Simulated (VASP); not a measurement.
# ZnO (P1) in VASP: notebook

The runs below take ZnO through single point, with r2SCAN.

Everything below comes from runs of VASP 6.6.1. Logs are shortened: lines on timing, memory, paths and dates and some standing lists are left out, and cuts for length are marked.

## (1) The cell of the first run

The typed cell holds 4 atoms: a = 3.249 Å, b = 3.249 Å, c = 5.206 Å, α = 90.00°, β = 90.00°, γ = 120.00°.

## (2) Single point, r2SCAN

POSCAR reads:

```
ZnO
1.0
    3.2493100000      0.0000000000      0.0000000000
   -1.6246500000      2.8139800000      0.0000000000
    0.0000000000      0.0000000000      5.2057100000
Zn O
2 2
Direct
    0.3373441224      0.6803000000      0.4958100000
    0.6714600000      0.3401200000      0.0058500000
    0.6568700000      0.3352300000      0.3892800000
    0.3302000000      0.6481400000      0.8765900000
```

INCAR.step1 reads:

```
PREC = Accurate
ENCUT = 520
ISMEAR = 0
SIGMA = 0.01
LREAL = False
LASPH = True
NELM = 80
NBANDS = 26
GGA = PE
ALGO = Normal
EDIFF = 1E-4
LWAVE = True
LCHARG = False
```

INCAR.step2 reads:

```
PREC = Accurate
ENCUT = 520
EDIFF = 1E-7
ISMEAR = 0
SIGMA = 0.01
LREAL = False
LASPH = True
NELM = 80
ALGO = Normal
ISIF = 2
LWAVE = False
LCHARG = False
METAGGA = R2SCAN
LMIXTAU = True
NBANDS = 26
ISTART = 1
```

KPOINTS reads:

```
regular mesh
0
Gamma
  6 6 4
```

Potentials or basis: VASP PAW PBE potentials, release 64 (Zn, O).

Launch:

```
cat potpaw_PBE.64/Zn/POTCAR potpaw_PBE.64/O/POTCAR > POTCAR
cp INCAR.step1 INCAR
mpirun -np 1 vasp_std > vasp.out
cp INCAR.step2 INCAR
mpirun -np 1 vasp_std > vasp.out
```

OUTCAR:

```text
PREC = Accurate
   ENCUT = 520
   EDIFF = 1E-7
   ISMEAR = 0
   LREAL = False
   LASPH = True
   NELM = 80
   ISIF = 2
   METAGGA = R2SCAN
   ISTART = 1

 ion  position               nearest neighbor table
   1  0.337  0.680  0.496-   3 1.92   3 1.95   4 1.98   3 1.99
   2  0.671  0.340  0.006-   4 1.95   4 1.97   3 2.00   4 2.06
   3  0.657  0.335  0.389-   1 1.92   1 1.95   1 1.99   2 2.00
   4  0.330  0.648  0.877-   2 1.95   2 1.97   1 1.98   2 2.06

  LATTYP: Found a hexagonal cell.
 ALAT       =     3.2493100000
 C/A-ratio  =     1.6020970606

  Lattice vectors:

 A1 = (   3.2493100000,   0.0000000000,   0.0000000000)
 A2 = (  -1.6246500000,   2.8139800000,   0.0000000000)
 A3 = (   0.0000000000,   0.0000000000,   5.2057100000)

Analysis of symmetry for initial positions (statically):
=====================================================================
 Subroutine PRICEL returns:
 Original cell was already a primitive cell.

 Routine SETGRP: Setting up the symmetry group for a
 hexagonal supercell.

 Subroutine GETGRP returns: Found  1 space group operations
 (whereof  1 operations were pure point group operations)
 out of a pool of 24 trial point group operations.

The static configuration has the point symmetry C_1 .

Analysis of symmetry for dynamics (positions and initial velocities):
=====================================================================
 Subroutine PRICEL returns:
 Original cell was already a primitive cell.

 Routine SETGRP: Setting up the symmetry group for a
 hexagonal supercell.

 Subroutine GETGRP returns: Found  1 space group operations
 (whereof  1 operations were pure point group operations)
 out of a pool of 24 trial point group operations.

The dynamic configuration has the point symmetry C_1 .

 Subroutine INISYM returns: Found  1 space group operations
 (whereof  1 operations are pure point group operations),
 and found     1 'primitive' translations

----------------------------------------------------------------------------------------

                                     Primitive cell

  volume of cell :      47.5984

  direct lattice vectors                    reciprocal lattice vectors
     3.249310000  0.000000000  0.000000000     0.307757647  0.177683730  0.000000000
    -1.624650000  2.813980000  0.000000000     0.000000000  0.355368553  0.000000000
     0.000000000  0.000000000  5.205710000     0.000000000  0.000000000  0.192096755

  length of vectors
     3.249310000  3.249303166  5.205710000     0.355367805  0.355368553  0.192096755

  position of ions in fractional coordinates (direct lattice)
     0.337344122  0.680300000  0.495810000
     0.671460000  0.340120000  0.005850000
     0.656870000  0.335230000  0.389280000
     0.330200000  0.648140000  0.876590000

  ion indices of the primitive-cell ions
   primitive index   ion index
                 1           1
                 2           2
                 3           3
                 4           4

----------------------------------------------------------------------------------------

 KPOINTS: regular mesh

Automatic generation of k-mesh.
 Grid dimensions read from file:
 generate k-points for:    6    6    4

 Generating k-lattice:

  Cartesian coordinates                     Fractional coordinates (reciprocal lattice)
     0.051292941  0.029613955  0.000000000     0.166666667  0.000000000  0.000000000
     0.000000000  0.059228092  0.000000000     0.000000000  0.166666667  0.000000000
     0.000000000  0.000000000  0.048024189     0.000000000  0.000000000  0.250000000

  Length of vectors
     0.059227968  0.059228092  0.048024189

  Shift w.r.t. Gamma in fractional coordinates (k-lattice)
     0.000000000  0.000000000  0.000000000

 Subroutine IBZKPT returns following result:
 ===========================================

 Found     76 irreducible k-points:

 Following reciprocal coordinates:
            Coordinates               Weight
  0.000000  0.000000  0.000000      1.000000
  0.166667  0.000000  0.000000      2.000000
  0.000000  0.166667  0.000000      2.000000
 -0.166667  0.166667  0.000000      2.000000
  0.333333  0.000000  0.000000      2.000000
  0.000000  0.333333  0.000000      2.000000
[... 16 lines left out ...]
  0.000000  0.166667  0.250000      2.000000
 -0.166667  0.166667  0.250000      2.000000
 [... further k-points ...]
   k-points           NKPTS =     76   k-points in BZ     NKDIM =     76   number of bands    NBANDS=     26
   number of dos      NEDOS =    301   number of ions     NIONS =      4
   total plane-waves  NPLWV =  23040
   dimension x,y,z NGX =    24 NGY =   24 NGZ =   40
   dimension x,y,z NGXF=    48 NGYF=   48 NGZF=   80
   ions per type =               2   2
   NGX,Y,Z   is equivalent  to a cutoff of  12.28, 12.28, 12.77 a.u.
   NGXF,Y,Z  is equivalent  to a cutoff of  24.56, 24.56, 25.55 a.u.
 SYSTEM =  unknown system
   PREC   = accura    normal or accurate (medium, high low for compatibility)
[... 61 lines left out ...]
 Fermi energy:         0.9081381888

 k-point     1 :       0.0000    0.0000    0.0000
  band No.  band energies     occupation
      1     -18.2700      2.00000
      2     -17.5055      2.00000
      3      -5.0775      2.00000
      4      -5.0217      2.00000
      5      -4.9119      2.00000
      6      -4.8453      2.00000
[... 18 lines left out ...]
     25      15.8208      0.00000
     26      16.1805      0.00000

 k-point     2 :       0.1667    0.0000    0.0000
  band No.  band energies     occupation
      1     -18.1352      2.00000
      2     -17.4425      2.00000
      3      -5.1564      2.00000
      4      -4.9789      2.00000
      5      -4.8587      2.00000
      6      -4.7543      2.00000
[... 18 lines left out ...]
     25      15.7290      0.00000
     26      16.1677      0.00000

 k-point     3 :       0.0000    0.1667    0.0000
  band No.  band energies     occupation
      1     -18.1348      2.00000
      2     -17.4427      2.00000
      3      -5.1769      2.00000
      4      -4.9255      2.00000
      5      -4.8747      2.00000
      6      -4.7686      2.00000
[... 18 lines left out ...]
     25      15.6862      0.00000
     26      16.1763      0.00000

 k-point     4 :      -0.1667    0.1667    0.0000
  band No.  band energies     occupation
      1     -18.1326      2.00000
      2     -17.4437      2.00000
      3      -5.1784      2.00000
      4      -4.9355      2.00000
      5      -4.8280      2.00000
      6      -4.7946      2.00000
[... 18 lines left out ...]
     25      15.7904      0.00000
     26      15.9697      0.00000

 k-point     5 :       0.3333    0.0000    0.0000
  band No.  band energies     occupation
      1     -17.8409      2.00000
      2     -17.3277      2.00000
      3      -5.2897      2.00000
      4      -4.8929      2.00000
      5      -4.8050      2.00000
      6      -4.5264      2.00000
[... 18 lines left out ...]
     25      15.0039      0.00000
     26      16.0141      0.00000

 k-point     6 :       0.0000    0.3333    0.0000
  band No.  band energies     occupation
      1     -17.8396      2.00000
      2     -17.3283      2.00000
      3      -5.2930      2.00000
      4      -4.9151      2.00000
      5      -4.7726      2.00000
      6      -4.5478      2.00000
[... 427 lines left out ...]
 k-point    21 :       0.0000    0.0000    0.2500
  band No.  band energies     occupation
      1     -18.1854      2.00000
      2     -17.5982      2.00000
      3      -5.0845      2.00000
      4      -5.0536      2.00000
      5      -5.0251      2.00000
      6      -4.9749      2.00000
[... 18 lines left out ...]
     25      15.2650      0.00000
     26      15.6551      0.00000

 k-point    22 :       0.1667    0.0000    0.2500
  band No.  band energies     occupation
      1     -18.0618      2.00000
      2     -17.5201      2.00000
      3      -5.1990      2.00000
      4      -5.0695      2.00000
      5      -4.9606      2.00000
      6      -4.8353      2.00000
[... 18 lines left out ...]
     25      14.9566      0.00000
     26      15.6119      0.00000

 k-point    23 :       0.0000    0.1667    0.2500
  band No.  band energies     occupation
      1     -18.0611      2.00000
      2     -17.5207      2.00000
      3      -5.2073      2.00000
      4      -5.0611      2.00000
      5      -4.9111      2.00000
      6      -4.8887      2.00000
[... 18 lines left out ...]
     25      14.7257      0.00000
     26      15.8912      0.00000

 k-point    24 :      -0.1667    0.1667    0.2500
  band No.  band energies     occupation
      1     -18.0593      2.00000
      2     -17.5211      2.00000
      3      -5.2273      2.00000
      4      -5.0484      2.00000
      5      -4.9092      2.00000
      6      -4.8404      2.00000
[... 18 lines left out ...]
     25      14.9021      0.00000
     26      15.4383      0.00000

 [... further k-points ...]

------------------------ aborting loop because EDIFF is reached ----------------------------------------

  FORCE on cell =-STRESS in cart. coord.  units (eV):
  Direction    XX          YY          ZZ          XY          YZ          ZX
  --------------------------------------------------------------------------------------
  -------------------------------------------------------------------------------------
  Total        0.2574821     -0.0919603     -0.0822458     -0.3801288     -0.4159252     -0.0016393
  in kB        8.6669349     -3.0954159     -2.7684210    -12.7952625    -14.0001824     -0.0551790
  external PRESSURE =       0.9343660 kB  Pullay stress =       0.0000000 kB

 VOLUME and BASIS-vectors are now :
 -----------------------------------------------------------------------------
  energy-cutoff  :      520.00
  volume of cell :       47.60
      direct lattice vectors                 reciprocal lattice vectors
     3.249310000  0.000000000  0.000000000     0.307757647  0.177683730  0.000000000
    -1.624650000  2.813980000  0.000000000     0.000000000  0.355368553  0.000000000
     0.000000000  0.000000000  5.205710000     0.000000000  0.000000000  0.192096755

 POSITION                                       TOTAL-FORCE (eV/Angst)
 -----------------------------------------------------------------------------------
     -0.00911      1.91435      2.58104        -0.192492     -0.310845      0.407345
      1.62921      0.95709      0.03045         0.125547     -0.391370     -0.252412
      1.58974      0.94333      2.02648         0.255904      0.247509     -0.531655
      0.01992      1.82385      4.56327        -0.188959      0.454706      0.376721
 -----------------------------------------------------------------------------------
    total drift:                               -0.027002     -0.008604      0.086957

  FREE ENERGIE OF THE ION-ELECTRON SYSTEM (eV)
  ---------------------------------------------------
  free  energy   TOTEN  =       -36.2641381661 eV

  energy  without entropy=      -36.2641381661  energy(sigma->0) =      -36.26413817
```

Run time: 5 min. Hardware: 1 thread of AMD EPYC 7R13 (Zen 3), shared host; peak memory 0.19 GiB.

Results:

- Free energy: -36.2641 eV
- Pressure: 0.1 GPa
- Largest force: 0.640 eV/Å
- Band gap on the k mesh: 1.22 eV

Forces in eV/Å, atoms in the order of the input:
```
Zn  -0.192 -0.311  0.407
Zn   0.126 -0.391 -0.252
O    0.256  0.248 -0.532
O   -0.189  0.455  0.377
```

Levels at points of the mesh, in eV from the valence-band top:
| k point | band 15 | band 16 | band 17 | band 18 | band 19 | band 20 | band 21 | band 22 |
| --- | --- | --- | --- | --- | --- | --- | --- | --- |
| (0.00, 0.00, 0.00) | -0.78 | -0.11 | -0.01 | 0.00 | 1.22 | 5.82 | 8.83 | 13.54 |
| (0.50, 0.00, 0.00) | -2.87 | -2.29 | -1.27 | -0.85 | 6.34 | 7.29 | 8.04 | 9.26 |
| (0.00, 0.50, 0.00) | -2.86 | -2.32 | -1.23 | -0.85 | 6.34 | 7.28 | 7.95 | 9.21 |
| (0.50, 0.50, 0.00) | -2.80 | -2.34 | -1.38 | -0.90 | 6.38 | 7.24 | 8.33 | 9.41 |
| (0.00, 0.00, 0.50) | -0.47 | -0.44 | -0.36 | -0.31 | 3.79 | 4.04 | 10.61 | 11.04 |
| (0.50, 0.00, 0.50) | -1.64 | -1.53 | -1.44 | -1.23 | 6.16 | 6.28 | 9.02 | 9.18 |
| (0.00, 0.50, 0.50) | -1.72 | -1.51 | -1.36 | -1.28 | 6.23 | 6.28 | 8.93 | 9.19 |
| (0.50, 0.50, 0.50) | -1.69 | -1.53 | -1.43 | -1.23 | 6.09 | 6.20 | 9.16 | 9.32 |

Caveat: the PAW data sets were made with another functional, which shifts forces and pressure a little. r2SCAN opens gaps a little over a GGA but as a rule still falls short of measured ones.

## (3) Single point, r2SCAN

Edit POSCAR of step 2 so:

```diff
@@ -8,3 +8,3 @@
 Direct
-    0.3373441224      0.6803000000      0.4958100000
+    0.3274958776      0.6803000000      0.4958100000
     0.6714600000      0.3401200000      0.0058500000
```

INCAR.step1 reads:

```
PREC = Accurate
ENCUT = 520
ISMEAR = 0
SIGMA = 0.01
LREAL = F
LASPH = T
NELM = 80
NBANDS = 26
GGA = PE
ALGO = Normal
EDIFF = 1E-4
LWAVE = T
LCHARG = F
```

INCAR.step2 reads:

```
PREC = Accurate
ENCUT = 520
EDIFF = 1E-6
ISMEAR = 0
SIGMA = 0.01
LREAL = F
LASPH = T
NELM = 80
ALGO = Normal
ISIF = 2
LWAVE = F
LCHARG = T
METAGGA = R2SCAN
LMIXTAU = T
LELF = T
LVHAR = T
NBANDS = 26
ISTART = 1
```

KPOINTS reads:

```
Automatic mesh
0
Gamma
  6 6 4
```

Potentials or basis: VASP PAW PBE potentials, release 64 (Zn, O).

Launch:

```
cat potpaw_PBE.64/Zn/POTCAR potpaw_PBE.64/O/POTCAR > POTCAR
cp INCAR.step1 INCAR
mpirun -np 1 vasp_std > vasp.out
cp INCAR.step2 INCAR
mpirun -np 1 vasp_std > vasp.out
```

Wall time 4.5 min (1 thread of AMD EPYC 7R13 (Zen 3), shared host); peak memory 0.19 GiB.

Results (log left out):

| Property | Result |
| --- | --- |
| Free energy | -36.2663 eV |
| Pressure | 0.1 GPa |
| Largest force | 0.624 eV/Å |
| Band gap on the k mesh | 1.22 eV |

Forces on the atoms (eV/Å):
```
Zn   0.081 -0.332  0.399
Zn   0.108 -0.389 -0.250
O    0.010  0.264 -0.523
O   -0.200  0.458  0.374
```

Stress tensor (GPa, compression positive):
```
 0.84 -0.37  0.39
-0.37 -0.30 -1.42
 0.39 -1.42 -0.31
```

Levels at points of the mesh, in eV from the valence-band top:
| k point | band 15 | band 16 | band 17 | band 18 | band 19 | band 20 | band 21 | band 22 |
| --- | --- | --- | --- | --- | --- | --- | --- | --- |
| (0.00, 0.00, 0.00) | -0.79 | -0.11 | -0.01 | 0.00 | 1.22 | 5.82 | 8.83 | 13.50 |
| (0.50, 0.00, 0.00) | -2.84 | -2.30 | -1.31 | -0.87 | 6.35 | 7.30 | 8.04 | 9.26 |
| (0.00, 0.50, 0.00) | -2.85 | -2.32 | -1.23 | -0.85 | 6.34 | 7.28 | 7.95 | 9.22 |
| (0.50, 0.50, 0.00) | -2.83 | -2.33 | -1.35 | -0.88 | 6.37 | 7.23 | 8.33 | 9.42 |
| (0.00, 0.00, 0.50) | -0.47 | -0.44 | -0.36 | -0.31 | 3.79 | 4.04 | 10.61 | 11.04 |
| (0.50, 0.00, 0.50) | -1.67 | -1.52 | -1.45 | -1.26 | 6.18 | 6.27 | 9.02 | 9.20 |
| (0.00, 0.50, 0.50) | -1.73 | -1.51 | -1.36 | -1.28 | 6.22 | 6.29 | 8.94 | 9.19 |
| (0.50, 0.50, 0.50) | -1.65 | -1.53 | -1.43 | -1.20 | 6.07 | 6.21 | 9.16 | 9.30 |

Caveat: the PAW data sets were made with another functional, which shifts forces and pressure a little. r2SCAN opens gaps a little over a GGA but as a rule still falls short of measured ones.

## (4) Single point, r2SCAN

This run uses another cell than the first one, of 11.96 Å³/atom.

POSCAR reads:

```
ZnO
1.0
    3.2547165158      0.0000000000      0.0000000000
   -1.6273532496      2.8186621717      0.0000000000
    0.0000000000      0.0000000000      5.2143717631
Zn O
2 2
Direct
    0.3324200000      0.6803000000      0.4958100000
    0.6714600000      0.3401200000      0.0058500000
    0.6568700000      0.3352300000      0.3892800000
    0.3302000000      0.6481400000      0.8765900000
```

INCAR.step1 reads:

```
SYSTEM = ZnO
PREC     = Accurate       ! precision mode
ENCUT    = 520            ! plane-wave cutoff, eV
ISMEAR   = 0              ! smearing method
SIGMA    = 0.01           ! smearing width, eV
LREAL    = .False.        ! projectors in reciprocal space
LASPH    = .True.         ! aspherical terms in the spheres
NELM     = 80             ! most SCF steps
NBANDS   = 26             ! bands
GGA      = PE             ! functional
ALGO     = Normal         ! electronic algorithm
EDIFF    = 1E-4           ! SCF threshold, eV
LWAVE    = .True.         ! write WAVECAR
LCHARG   = .False.        ! write CHGCAR
```

INCAR.step2 reads:

```
SYSTEM = ZnO
PREC     = Accurate       ! precision mode
ENCUT    = 520            ! plane-wave cutoff, eV
EDIFF    = 1E-6           ! SCF threshold, eV
ISMEAR   = 0              ! smearing method
SIGMA    = 0.01           ! smearing width, eV
LREAL    = .False.        ! projectors in reciprocal space
LASPH    = .True.         ! aspherical terms in the spheres
NELM     = 80             ! most SCF steps
ALGO     = Normal         ! electronic algorithm
ISIF     = 2              ! what is computed and relaxed
LWAVE    = .False.        ! write WAVECAR
LCHARG   = .False.        ! write CHGCAR
METAGGA  = R2SCAN         ! meta-GGA
LMIXTAU  = .True.       
NBANDS   = 26             ! bands
ISTART   = 1
```

KPOINTS reads:

```
Automatic mesh
0
Gamma
  6 6 4
  0 0 0
```

Launch:

```
cat potpaw_PBE.64/Zn/POTCAR potpaw_PBE.64/O/POTCAR > POTCAR
cp INCAR.step1 INCAR
mpirun -np 1 vasp_std > vasp.out
cp INCAR.step2 INCAR
mpirun -np 1 vasp_std > vasp.out
```

Wall time 4.2 min (1 thread of AMD EPYC 7R13 (Zen 3), shared host); peak memory 0.19 GiB.

Results (log left out):

* Free energy: -36.2660 eV
* Pressure: -0.7 GPa
* Largest force: 0.615 eV/Å
* Band gap on the k mesh: 1.21 eV

Forces in eV/Å, atoms in the order of the input:
```
Zn  -0.066 -0.326  0.399
Zn   0.118 -0.379 -0.251
O    0.136  0.256 -0.523
O   -0.187  0.449  0.375
```

Stress tensor (GPa, compression positive):
```
 0.07 -0.80  0.21
-0.80 -1.03 -1.37
 0.21 -1.37 -1.01
```

Levels at points of the mesh, in eV from the valence-band top:
```csv
k point,band 15,band 16,band 17,band 18,band 19,band 20,band 21,band 22
"(0.00, 0.00, 0.00)",-0.78,-0.11,-0.01,0.00,1.21,5.80,8.82,13.50
"(0.50, 0.00, 0.00)",-2.84,-2.28,-1.28,-0.85,6.33,7.29,8.03,9.23
"(0.00, 0.50, 0.00)",-2.84,-2.31,-1.22,-0.84,6.32,7.27,7.94,9.18
"(0.50, 0.50, 0.00)",-2.80,-2.32,-1.36,-0.88,6.36,7.23,8.32,9.38
"(0.00, 0.00, 0.50)",-0.47,-0.44,-0.36,-0.31,3.78,4.02,10.59,11.01
"(0.50, 0.00, 0.50)",-1.64,-1.51,-1.44,-1.23,6.16,6.27,8.99,9.16
"(0.00, 0.50, 0.50)",-1.71,-1.50,-1.35,-1.27,6.22,6.28,8.90,9.16
"(0.50, 0.50, 0.50)",-1.66,-1.52,-1.41,-1.21,6.07,6.19,9.13,9.28
```

Caveat: the PAW data sets were made with another functional, which shifts forces and pressure a little. r2SCAN opens gaps a little over a GGA but as a rule still falls short of measured ones.

## (5) Overview

```tsv
cell	gap on the mesh (eV)	pressure (GPa)	largest force (eV/Å)
a = 3.249, b = 3.249, c = 5.206 Å, angles 90.0, 90.0, 120.0°, 4 atoms, atomic positions A	1.22	0.1	0.64
a = 3.249, b = 3.249, c = 5.206 Å, angles 90.0, 90.0, 120.0°, 4 atoms, atomic positions B	1.22	0.1	0.62
a = 3.255, b = 3.255, c = 5.214 Å, angles 90.0, 90.0, 120.0°, 4 atoms, atomic positions C	1.21	-0.7	0.61
```

Alike in all rows: task single point; level r2SCAN; potentials or basis VASP PAW PBE potentials, release 64 (Zn, O); no spin polarisation; k mesh 6 × 6 × 4; cutoff (eV) 520; smearing gaussian 0.01 eV.

Caveats: the PAW data sets were made with another functional, which shifts forces and pressure a little.

Absolute energies hang on the potentials; compare differences alone.
